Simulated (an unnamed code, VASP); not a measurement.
# GaP in VASP and in the unnamed code

The input INCAR:

```
  PREC = Accurate
  ENCUT = 520
  EDIFF = 1E-7
  ISMEAR = 0
  SIGMA = 0.02
  LREAL = False
  LASPH = True
  NELM = 100
  ALGO = Normal
  ISIF = 2
  LWAVE = False
  LCHARG = False
  GGA = PE
  NBANDS = 26
```

KPOINTS

```
Automatic mesh
0
Gamma
  8 8 6
```

The input POSCAR:

```
GaP
1.0
    2.7525584901      2.7525584901      0.0000000000
   -2.7525584901      2.7525584901      0.0000000000
    0.1167811664      0.1167811664      5.5051169803
Ga P
2 2
Direct
   -0.0027596883      0.0000000000      0.0001001701
    0.4972403117      0.5000000000      0.5001001701
    0.5027596883      0.0000000000      0.7498998299
    0.0027596883      0.5000000000      0.2498998299
```

Input for the unnamed code:

```yaml
crystal:
  lattice:
    - [2.7525584901, 2.7525584901, 0.0]
    - [-2.7525584901, 2.7525584901, 0.0]
    - [0.1167811664, 0.1167811664, 5.5051169803]
  atoms:
    - { symbol: Ga, position: [-0.0027596883, 0.0, 0.0001001701] }
    - { symbol: Ga, position: [0.4972403117, 0.5, 0.5001001701] }
    - { symbol: P, position: [0.5027596883, 0.0, 0.7498998299] }
    - { symbol: P, position: [0.0027596883, 0.5, 0.2498998299] }
basis:
  ecutwfc: 420
kpoints:
  mp_grid: { grid: [8, 8, 6] }
  band_path: { path: [VBM, CBM], npoints: 2 }
hamiltonian:
  xc: pbe
scf:
  occupations: { method: gaussian, width: 0.02 }
output:
  forces: true
  stress: true
  eigenvalues: true
checkpoint:
  read: start.run
  write: ck
  compress: false
  write_wavefunctions: false
  write_every: 100000
```

Alike in both runs: task single point; functional PBE; k mesh 8 × 8 × 6; occupations gaussian, width 0.02 eV; no spin polarisation.

|  | VASP | unnamed code |
| --- | --- | --- |
| version | VASP 6.6.1 | unnamed code |
| potentials or method | VASP PAW PBE potentials, release 64 (Ga_d, P), cutoff 520 eV | scalar-relativistic, plane waves, PAW |
| valence electrons in the cell | 36 | 36 |

```tsv
	VASP	unnamed code	unnamed code less VASP
gap on the k mesh at the Fermi level (eV)	1.27	1.27	+0.003
least direct gap on the mesh (eV)	1.44	1.45	+0.003
pressure (GPa)	0.0	0.1	+0.02
traceless stress, the component that is largest in VASP (GPa)	-1.37	-1.37	-0.002
```

Time and hardware:

- unnamed code: 68 s of wall time on 1 thread of an Arm Neoverse V2, started by `dft run input.yaml --threads 1 --pin off --max-ram 2560MiB --backend cpu --events-out ev --progress --plain --runs-dir out`.

Each time is that of a single run on a shared host, so it is rough. A run may also have computed things that aren't shown. The unnamed code was a development build. These times show the scale of the cost.
